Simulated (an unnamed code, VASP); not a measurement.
BaTe in VASP and in the unnamed code

```
Ba Te
1.0
     0.00000    3.69558    3.48945
     3.69558    0.00000    3.48945
     3.69558    3.69558    0.00000
Ba Te
1 1
Direct
  0.00000 0.00000 0.00000
  0.50000 0.50000 0.50000
```

Change from the starting cell: epitaxial_xy strain +4.6%.

Alike in both runs: task single point; functional HSE06; k mesh 4 × 4 × 4; no spin polarisation.

```csv
,VASP,unnamed code
version,VASP 6.6.1,unnamed code
potentials or method,"VASP PAW PBE potentials, release 64 (Ba_sv, Te)","plane waves, PAW"
plane-wave cutoff (eV),520,420
occupations,"gaussian, width 0.01 eV",fixed
valence electrons in the cell,16,26
```

The unnamed code gave:

* gap on the k mesh at the Fermi level (eV): 2.42
* pressure (GPa): -1.9
* traceless stress, the component that is largest in VASP (GPa): 1.65

**Question.** What did VASP give for the same quantities?

**Answer.** gap on the k mesh at the Fermi level (eV): 2.38; pressure (GPa): -1.8; traceless stress, the component that is largest in VASP (GPa): 1.74.

VASP's potentials hold 16 valence electrons a cell and the unnamed code's 26, so a difference there can come from the potentials and not from the codes. The unnamed code's warnings: stress exchange threshold loose, stress scf threshold loose.

Spin-orbit coupling is off throughout.
